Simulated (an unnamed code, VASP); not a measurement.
# ZnO in VASP and in the unnamed code

```
CELL_PARAMETERS angstrom
5.44022 0.00000 0.00000
0.00000 5.44022 0.00000
0.00000 0.00000 3.20394
ATOMIC_POSITIONS crystal
Zn 0.18220 0.18220 0.50000
Zn 0.81780 0.81780 0.50000
Zn 0.68220 0.31780 0.00000
Zn 0.31780 0.68220 0.00000
O 0.81791 0.18209 0.50000
O 0.18209 0.81791 0.50000
O 0.68209 0.68209 0.00000
O 0.31791 0.31791 0.00000
```

Alike in both runs: functional LDA; k mesh 8 × 8 × 12; occupations gaussian, width 0.02 eV; no spin polarisation.

The unnamed code relaxed the structure, and its values are those at the end. VASP's run is a single point on that final structure, the one shown.

```csv
,VASP,unnamed code
version,VASP 6.6.1,unnamed code
potentials or method,"VASP PAW LDA potentials, release 64 (Zn, O)","scalar-relativistic, plane waves, PAW"
plane-wave cutoff (eV),600,420
valence electrons in the cell,72,72
```

The unnamed code gave:

```
gap on the k mesh at the Fermi level (eV) : 0.77
least direct gap on the mesh (eV)         : 0.77
pressure (GPa)                            : 0.0
```

Problem. Estimate VASP's values.

Solution. gap on the k mesh at the Fermi level (eV): 0.79; least direct gap on the mesh (eV): 0.79; pressure (GPa): 1.0.

The unnamed code warns that its potentials were made for another functional, while VASP's fit it. LDA's correlation is that of Perdew and Zunger in VASP and of Perdew and Wang (1992) in the unnamed code.

Time and hardware:

- unnamed code: 35 s of wall time on 4 threads of an Intel Xeon 6975P-C (Granite Rapids), started by `dft run input.yaml --threads 4 --pin off --max-ram 12288MiB --backend cpu --events-out ev --progress --plain --runs-dir out`.

Each run was timed once on a host shared with other jobs, which can slow it. The unnamed code's time covers its whole relaxation, of 9 steps. The unnamed code was a development build. These times show the scale of the cost.
